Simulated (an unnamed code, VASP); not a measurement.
## Bi2Te3 in VASP and in the unnamed code

```
Bi Te
1.0
     2.24191    1.29437    9.70594
    -2.24191    1.29437    9.70594
     0.00000   -2.58874    9.70594
Bi Te
2 3
Cartesian
  0.0000 0.0000 23.4711
  0.0000 0.0000 11.7624
  0.0000 0.0000 17.6159
  0.0000 0.0000 5.9926
  0.0000 0.0000 0.1215
```

Change from the starting cell: strain +0.000 along x and y, +0.050 along z, atoms carried along.

Alike in both runs: task single point; functional PBEsol; k mesh 12 × 12 × 12; occupations gaussian, width 0.15 eV; no spin polarisation.

```csv
,VASP,unnamed code
version,VASP 6.6.1,unnamed code
potentials or method,"VASP PAW PBE potentials, release 64 (Bi_d, Te)","scalar-relativistic, plane waves, PAW"
plane-wave cutoff (eV),520,420
valence electrons in the cell,48,78
```

|  | VASP | unnamed code | unnamed code less VASP |
| --- | --- | --- | --- |
| gap on the k mesh at the Fermi level (eV) | none | none | - |
| pressure (GPa) | -2.5 | -2.5 | +0.02 |
| traceless stress, the component that is largest in VASP (GPa) | -0.35 | -0.35 | -0.002 |
| rms of the force components (eV/Å) | 0.015 | 0.016 | +0.0002 |

VASP's potentials were made for PBE, not for PBEsol. Atom by atom the forces differ by 0.000 eV/Å (rms over components). A gap of «none» marks a metal or a gap that the smearing closes. VASP's potentials hold 48 valence electrons a cell and the unnamed code's 78, so a difference there can come from the potentials and not from the codes.

Spin-orbit coupling is off throughout.

Cost of the runs:

|  | VASP | unnamed code |
| --- | --- | --- |
| wall time | not given | 31 s |
| run on | 1 core | 2 threads |
| processor | Intel Xeon Platinum 8488C (Sapphire Rapids) | Intel Xeon 6975P-C (Granite Rapids) |
| launch command | `mpirun -np 1 vasp_std > vasp.out` | `dft run input.yaml --threads 2 --pin off --max-ram 5120MiB --backend cpu --events-out ev --progress --plain --runs-dir out` |

Each time is that of a single run on a host shared with other jobs, which can slow it. A time includes anything else that the run computed. The unnamed code was a development build.
